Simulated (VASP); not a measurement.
Write the native input for VASP 6.6.1 that does the following.

| Item | Value |
| --- | --- |
| Task | single point |
| Functional | PBE |
| Dispersion | D3(BJ) |
| Potentials or basis | VASP PAW PBE potentials, release 64 (Cs_sv, Re) |
| Cutoff | 600 eV |
| k mesh | 6 × 6 × 6 |
| Occupations | gaussian, width 0.1 eV |
| Spin | no spin polarisation |
| Dipole correction | no |
| Further INCAR settings | ALGO = Normal; EDIFF = 1e-06; NBANDS = 23 |

The structure of CsRe3 lies in POSCAR:

```
CsRe3
1.0
    0.0000000000      3.2385503832      3.2385503832
    3.2385503832      0.0000000000      3.2385503832
    3.2385503832      3.2385503832      0.0000000000
Cs Re
1 3
Direct
    0.0000000000      0.0000000000      0.0000000000
    0.5000000000      0.5000000000      0.5000000000
    0.2500000000      0.2500000000      0.2500000000
    0.7500000000      0.7500000000      0.7500000000
```

The input as run:

INCAR

```
SYSTEM = CsRe3
PREC = Accurate
ENCUT = 600
EDIFF = 1E-6
ISMEAR = 0
SIGMA = 0.1
LREAL = .FALSE.
LASPH = .TRUE.
NELM = 120
ALGO = Normal
ISIF = 2
LWAVE = .FALSE.
LCHARG = .TRUE.
GGA = PE
IVDW = 12
LELF = .TRUE.
LVHAR = .TRUE.
NBANDS = 23
GGA_COMPAT = .FALSE.
```

KPOINTS

```
Automatic mesh
0
G
  6 6 6
  0 0 0
```

Potentials or basis: VASP PAW PBE potentials, release 64 (Cs_sv, Re).

Run with:

```sh
$ cat potpaw_PBE.64/Cs_sv/POTCAR potpaw_PBE.64/Re/POTCAR > POTCAR
$ mpirun -np 1 vasp_std > vasp.out
```

Results of the run:

| Item | Value |
| --- | --- |
| Pressure | 6.4 GPa |
| Band gap on the k mesh | zero (bands 15 and 16 overlap by 1.47 eV) |
| Dispersion energy per atom | -0.576 eV |

Caveat: the cell stands under pressure; spin-orbit coupling is left out, which moves the levels of the heavy elements.

It took 58 s on 1 thread of Intel Xeon 8481C (shared host), peak memory 0.26 GiB.
